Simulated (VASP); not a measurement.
Input of a VASP 6.6.1 run:

The input POSCAR:

```
RbGeF3
1.0
    4.4243601843      0.0000000000      0.0000000000
    0.0000000000      4.4243601843      0.0000000000
    0.0000000000      0.0000000000      4.4243601843
Rb Ge F
1 1 3
Direct
    0.0000000000      0.0000000000      0.0000000000
    0.5000000000      0.5000000000      0.5000000000
    0.5000000000      0.5000000000      0.0000000000
    0.5000000000      0.0000000000      0.5000000000
    0.0000000000      0.5000000000      0.5000000000
```

INCAR.step1

```
SYSTEM = RbGeF3
PREC     = Accurate       ! precision mode
ENCUT    = 520            ! plane-wave cutoff, eV
ISMEAR   = 0              ! smearing method
SIGMA    = 0.01           ! smearing width, eV
LREAL    = .FALSE.        ! projectors in reciprocal space
LASPH    = .TRUE.         ! aspherical terms in the spheres
NELM     = 60             ! most SCF steps
NBANDS   = 30             ! bands
GGA      = PE             ! functional
ALGO     = Normal         ! electronic algorithm
EDIFF    = 1E-4           ! SCF threshold, eV
LWAVE    = .TRUE.         ! write WAVECAR
LCHARG   = .FALSE.        ! write CHGCAR
```

INCAR.step2

```
SYSTEM = RbGeF3
PREC     = Accurate       ! precision mode
ENCUT    = 520            ! plane-wave cutoff, eV
EDIFF    = 1E-6           ! SCF threshold, eV
ISMEAR   = 0              ! smearing method
SIGMA    = 0.01           ! smearing width, eV
LREAL    = .FALSE.        ! projectors in reciprocal space
LASPH    = .TRUE.         ! aspherical terms in the spheres
NELM     = 60             ! most SCF steps
ALGO     = Normal         ! electronic algorithm
ISIF     = 2              ! what is computed and relaxed
LWAVE    = .FALSE.        ! write WAVECAR
LCHARG   = .FALSE.        ! write CHGCAR
METAGGA  = R2SCAN         ! meta-GGA
LMIXTAU  = .TRUE.       
NBANDS   = 30             ! bands
ISTART   = 1
```

The input KPOINTS:

```
Automatic mesh
0
G
  6 6 6
  0 0 0
```

Potentials or basis: VASP PAW PBE potentials, release 64 (Rb_sv, Ge_d, F).

The run is started by

```bash
$ cat potpaw_PBE.64/Rb_sv/POTCAR potpaw_PBE.64/Ge_d/POTCAR potpaw_PBE.64/F/POTCAR > POTCAR
$ cp INCAR.step1 INCAR
$ mpirun -np 1 vasp_std > vasp.out
$ cp INCAR.step2 INCAR
$ mpirun -np 1 vasp_std > vasp.out
```

Predict the pressure.

-0.1 GPa.

Predict the band gap on the k mesh.

2.06 eV.

Caveat: the PAW data sets were made with another functional, which shifts forces and pressure a little. A k mesh can miss the band edges.

The r2SCAN single point behind this (5 atoms in its input) needed 79 s on one MPI rank of Intel Xeon 6975P-C (Granite Rapids). The host was shared with other jobs.
